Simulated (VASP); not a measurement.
The system is SnTe.

```
CELL_PARAMETERS angstrom
0.00000 3.18933 3.18933
3.18933 0.00000 3.18933
3.18933 3.18933 0.00000
ATOMIC_POSITIONS crystal
Sn 0.00000 0.00000 0.00000
Te 0.50000 0.50000 0.50000
```

Base run:

| Item | Value |
| --- | --- |
| Program | VASP 6.6.1 |
| Functional | PBE |
| Potentials or basis | VASP PAW PBE potentials, release 64 (Sn_d, Te) |
| Cutoff | 500 eV |
| k mesh | 6 × 6 × 6 |
| Occupations | fermi-dirac, width 0.02 eV |
| Spin | no spin polarisation |

Its results: band gap on the k mesh 0.01 eV; pressure 0.6 GPa.

Task: The run is repeated on the same cell with these changes: functional from PBE to HSE06; cutoff from 500 eV to 400 eV; k mesh from 6 × 6 × 6 to 4 × 4 × 4. What comes out?

Result: Band gap on the k mesh 0.21 eV; pressure -0.5 GPa.

Several settings changed at once.

Caveats: some runs use coarse meshes; spin-orbit coupling is left out, which moves the levels of the heavy elements; semilocal functionals underestimate gaps, and a narrow one can read as zero (at least some runs); the PAW data sets were made with another functional, which shifts forces and pressure a little (at least some runs).

A k mesh can miss the band edges.

Wall times with 2 atoms in the input: PBE single point, 24 s; HSE06 single point, 9.6 min. They ran on one MPI rank of Intel Xeon 8481C. Launch command: `mpirun -np 1 vasp_std > vasp.out`. Each time covers all that its run computed. The hosts were shared with other jobs.
